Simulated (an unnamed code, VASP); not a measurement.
Two plane-wave programs on Pb

POSCAR

```
Pb
1.0
   -1.9796595667      1.9796595667      1.9796595667
    1.9796595667     -1.9796595667      1.9796595667
    1.9796595667      1.9796595667     -1.9796595667
Pb
1
Direct
    0.0000000000      0.0000000000      0.0000000000
```

File INCAR.step1:

```
ALGO = Normal ; EDIFF = 1E-5
ENCUT = 600 ; GGA = PE
ISMEAR = -1 ; LASPH = True
LCHARG = False ; LREAL = False
LWAVE = True ; NBANDS = 13
NELM = 60 ; PREC = Accurate
SIGMA = 0.05
```

Contents of INCAR.step2:

```
ALGO = Normal ; EDIFF = 1E-6
EDIFFG = -0.01 ; ENCUT = 600
GGA = PE ; HFSCREEN = 0.2079
IBRION = 2 ; ISIF = 3
ISMEAR = -1 ; ISTART = 1
LASPH = True ; LCHARG = False
LHFCALC = True ; LREAL = False
LWAVE = False ; NELM = 60
NSW = 60 ; PREC = Accurate
PRECFOCK = Normal ; SIGMA = 0.05
```

KPOINTS

```
k-points
0
Gamma
  5 5 5
```

The input input.yaml:

```yaml
crystal:
  lattice:
    - [-1.9796595667, 1.9796595667, 1.9796595667]
    - [1.9796595667, -1.9796595667, 1.9796595667]
    - [1.9796595667, 1.9796595667, -1.9796595667]
  atoms:
    - { symbol: Pb, position: [0.0, 0.0, 0.0] }
hamiltonian:
  xc: hse06
  pseudopotentials: { kind: paw }
kpoints:
  mp_grid: { grid: [5, 5, 5] }
scf:
  occupations: { method: fermi_dirac, width: 0.05 }
output:
  forces: true
  stress: true
  eigenvalues: true
  write_density: true
  write_potential: true
  elf: true
  volumetric_format: npy
relax:
  f_tol: 0.01
  max_steps: 40
  cell: { stress_tol: 0.05 }
```

Alike in both runs: task relaxation of cell and atoms; functional HSE06; k mesh 5 × 5 × 5; occupations fermi-dirac, width 0.05 eV; no spin polarisation.

|  | VASP | unnamed code |
| --- | --- | --- |
| version | VASP 6.6.1 | unnamed code |
| potentials or method | VASP PAW PBE potentials, release 64 (Pb_d) | unnamed-code PAW |
| plane-wave cutoff (eV) | 600 | 420 |
| valence electrons in the cell | 14 | 14 |

|  | VASP | unnamed code | unnamed code less VASP |
| --- | --- | --- | --- |
| gap on the k mesh at the Fermi level, each at its own relaxed structure (eV) | none | none | - |
| relaxed volume (Å³/atom) | 32.17 | 32.16 | -0.016 |
| relaxed length of the cell vector where the two differ most in proportion (Å) | 3.470 | 3.470 | -0.0006 |

A gap of «none» marks a metal or a gap that the smearing closes.

The k mesh is coarse, so the values compare programs but aren't converged. Spin-orbit coupling is off throughout. Noted on the unnamed code's run: the plane-wave basis is chosen anew once the cell has moved, so the energies of steps on either side of that aren't comparable.

Run times:

|  | VASP | unnamed code |
| --- | --- | --- |
| wall time | not given | 38 s |
| run on | 1 core | 2 threads |
| processor | Intel Xeon Platinum 8488C (Sapphire Rapids) | Intel Xeon Platinum 8259CL (Skylake/Cascade Lake) |
| launch command | `mpirun -np 1 vasp_std > vasp.out` | `dft run input.yaml --threads 2 --pin off --max-ram 5632MiB --backend cpu --events-out ev --progress --plain --runs-dir out` |

Each run was timed once on a host shared with other jobs, which can slow it. The unnamed code's time covers its whole relaxation, of 4 steps. The unnamed code was a development build. These times show the scale of the cost.
